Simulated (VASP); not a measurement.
Write the native input for VASP 6.6.1 that does the following.

| Quantity | Value |
| --- | --- |
| Task | G0W0 quasiparticle levels |
| Functional | PBE |
| Potentials or basis | VASP PAW PBE potentials, release 64 (Be_GW, Te_GW) |
| Cutoff | 500 eV |
| k mesh | 4 × 4 × 4 |
| Occupations | gaussian, width 0.01 eV |
| Spin | no spin polarisation |
| Dipole correction | no |
| GW scheme | G0W0 |
| GW iterations | 1 |
| Cutoff of the response function | 150 |
| Frequency points | 96 |
| Empty bands | 183 |
| Further INCAR settings | ALGO = EVGW0; EDIFF = 1e-08; NBANDS = 187 |

The system is BeTe.

```
Be Te
1.0
     0.00000    2.80034    2.80034
     2.80034    0.00000    2.80034
     2.80034    2.80034    0.00000
Be Te
1 1
Direct
  0.00000 0.00000 0.00000
  0.25000 0.25000 0.25000
```

These files were run (other wordings do the same):

POSCAR

```
BeTe
1.0
    0.0000000000      2.8003373911      2.8003373911
    2.8003373911      0.0000000000      2.8003373911
    2.8003373911      2.8003373911      0.0000000000
Be Te
1 1
Direct
    0.0000000000      0.0000000000      0.0000000000
    0.2500000000      0.2500000000      0.2500000000
```

INCAR.step1

```
SYSTEM = BeTe
PREC = Accurate ; ENCUT = 500
EDIFF = 1E-8 ; ISMEAR = 0
SIGMA = 0.01 ; LREAL = .FALSE.
LASPH = .TRUE. ; NELM = 60
ALGO = Normal ; LWAVE = .TRUE.
LCHARG = .FALSE. ; GGA = PE
```

INCAR.step2

```
SYSTEM = BeTe
PREC = Accurate ; ENCUT = 500
EDIFF = 1E-8 ; ISMEAR = 0
SIGMA = 0.01 ; LREAL = .FALSE.
LASPH = .TRUE. ; NELM = 1
ALGO = Exact ; LWAVE = .TRUE.
LCHARG = .FALSE. ; GGA = PE
NBANDS = 187 ; LOPTICS = .TRUE.
ISTART = 1
```

INCAR.step3

```
SYSTEM = BeTe
PREC = Accurate ; ENCUT = 500
EDIFF = 1E-8 ; ISMEAR = 0
SIGMA = 0.01 ; LREAL = .FALSE.
LASPH = .TRUE. ; ALGO = EVGW0
LWAVE = .FALSE. ; LCHARG = .FALSE.
GGA = PE ; NELMGW = 1
NBANDS = 187 ; ENCUTGW = 150.0
NOMEGA = 96 ; PRECFOCK = Fast
ISTART = 1 ; NBANDSGW = 12
OMEGAMAX = 20
```

KPOINTS

```
regular mesh
0
G
  4 4 4
  0 0 0
```

Potentials or basis: VASP PAW PBE potentials, release 64 (Be_GW, Te_GW).

Launch:

```sh
$ cat potpaw_PBE.64/Be_GW/POTCAR potpaw_PBE.64/Te_GW/POTCAR > POTCAR
$ cp INCAR.step1 INCAR
$ mpirun -np 1 vasp_std > vasp.out
$ cp INCAR.step2 INCAR
$ mpirun -np 1 vasp_std > vasp.out
$ cp INCAR.step3 INCAR
$ mpirun -np 1 vasp_std > vasp.out
```

Results of the run:

```yaml
Quasiparticle_gap: 2.74 eV
Least_direct_quasiparticle_gap: 4.62 eV
Band_gap_of_the_starting_levels_on_the_mesh: 1.92 eV
Least_direct_gap_of_the_starting_levels_on_the_mesh: 3.59 eV
```

Caveat: the k points lie up to 0.49 Å⁻¹ apart; bands, screening cutoff and mesh are small and nothing is extrapolated, so the quasiparticle values aren't converged; spin-orbit coupling is left out, which moves the levels of the heavy elements.

It took 2.6 min on 1 thread of Intel(R) Xeon(R) 6975P-C (Granite Rapids) (shared host), peak memory 0.5 GiB.
